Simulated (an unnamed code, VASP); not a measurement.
HfO2: VASP beside the unnamed code

Contents of POSCAR:

```
HfO2
1.0
    3.6776325573      0.0000000000      0.0000000000
    0.0000000000      3.6776325573      0.0000000000
    0.0000000000      0.0000000000      4.9213602998
Hf O
2 4
Direct
    0.5000000000      0.5000000000      0.5000000000
    0.0000000000      0.0000000000      0.0000000000
    0.0000000000      0.5000000000      0.6961635346
    0.5000000000      0.0000000000      0.8038364654
    0.5000000000      0.0000000000      0.3038364654
    0.0000000000      0.5000000000      0.1961635346
```

The input INCAR.step1:

```
SYSTEM = HfO2
PREC = Accurate
ENCUT = 520
ISMEAR = 0
SIGMA = 0.05
LREAL = .FALSE.
LASPH = .TRUE.
NELM = 80
NBANDS = 31
GGA = PE
ALGO = Normal
EDIFF = 1E-4
LWAVE = .TRUE.
LCHARG = .FALSE.
```

The input INCAR.step2:

```
SYSTEM = HfO2
PREC = Accurate
ENCUT = 520
EDIFF = 1E-6
ISMEAR = 0
SIGMA = 0.05
LREAL = .FALSE.
LASPH = .TRUE.
NELM = 80
ALGO = Normal
ISIF = 2
LWAVE = .FALSE.
LCHARG = .FALSE.
METAGGA = R2SCAN
LMIXTAU = .TRUE.
NBANDS = 31
ISTART = 1
```

Contents of KPOINTS:

```
Automatic mesh
0
G
  8 8 6
  0 0 0
```

Input for the unnamed code:

```yaml
crystal:
  lattice:
    - [3.6776325573, 0.0, 0.0]
    - [0.0, 3.6776325573, 0.0]
    - [0.0, 0.0, 4.9213602998]
  atoms:
    - { symbol: Hf, position: [0.5, 0.5, 0.5] }
    - { symbol: Hf, position: [0.0, 0.0, 0.0] }
    - { symbol: O, position: [0.0, 0.5, 0.6961635346] }
    - { symbol: O, position: [0.5, 0.0, 0.8038364654] }
    - { symbol: O, position: [0.5, 0.0, 0.3038364654] }
    - { symbol: O, position: [0.0, 0.5, 0.1961635346] }
basis:
  ecutwfc: 500
kpoints:
  mp_grid: { grid: [8, 8, 6] }
hamiltonian:
  xc: r2scan
scf:
  occupations: { method: gaussian, width: 0.05 }
output:
  forces: true
  stress: true
  eigenvalues: true
  write_density: true
  write_potential: true
  elf: true
  volumetric_format: npy
```

Alike in both runs: task single point; functional r2SCAN; k mesh 8 × 8 × 6; occupations gaussian, width 0.05 eV; no spin polarisation.

```csv
,VASP,unnamed code
version,VASP 6.6.1,unnamed code
potentials or method,"VASP PAW PBE potentials, release 64 (Hf_pv, O)","scalar-relativistic, plane waves, PAW"
plane-wave cutoff (eV),520,500
valence electrons in the cell,44,76
```

The unnamed code gave:

- gap on the k mesh at the Fermi level (eV): 4.19
- least direct gap on the mesh (eV): 4.22
- pressure (GPa): -1.6
- traceless stress, the component that is largest in VASP (GPa): 21.26
- rms of the force components (eV/Å): 0.099

**Question.** Estimate VASP's values.

**Answer.** gap on the k mesh at the Fermi level (eV): 4.15; least direct gap on the mesh (eV): 4.19; pressure (GPa): -5.2; traceless stress, the component that is largest in VASP (GPa): 21.80; rms of the force components (eV/Å): 0.072.

VASP's potentials were made for PBE, not for r2SCAN. Atom by atom the forces differ by 0.027 eV/Å (rms over components). The functional is the same, so the differences come from potentials, cutoffs and numerics. VASP's potentials hold 44 valence electrons a cell and the unnamed code's 76, so a difference there can come from the potentials and not from the codes.

Spin-orbit coupling is off throughout.

How long it took:

|  | VASP | unnamed code |
| --- | --- | --- |
| wall time | not given | 54 s |
| run on | 1 core | 1 thread |
| processor | Intel Xeon 6975P-C (Granite Rapids) | Intel Xeon at 2.5 GHz (Skylake/Cascade Lake) |
| launch command | `mpirun -np 1 vasp_std > vasp.out` | `dft run input.yaml --threads 1 --pin off --max-ram 2560MiB --backend cpu --events-out ev --progress --plain --runs-dir out` |

Each time is that of a single run on a shared host, so it is rough. A time includes anything else that the run computed. The unnamed code was a development build. These times show the scale of the cost.
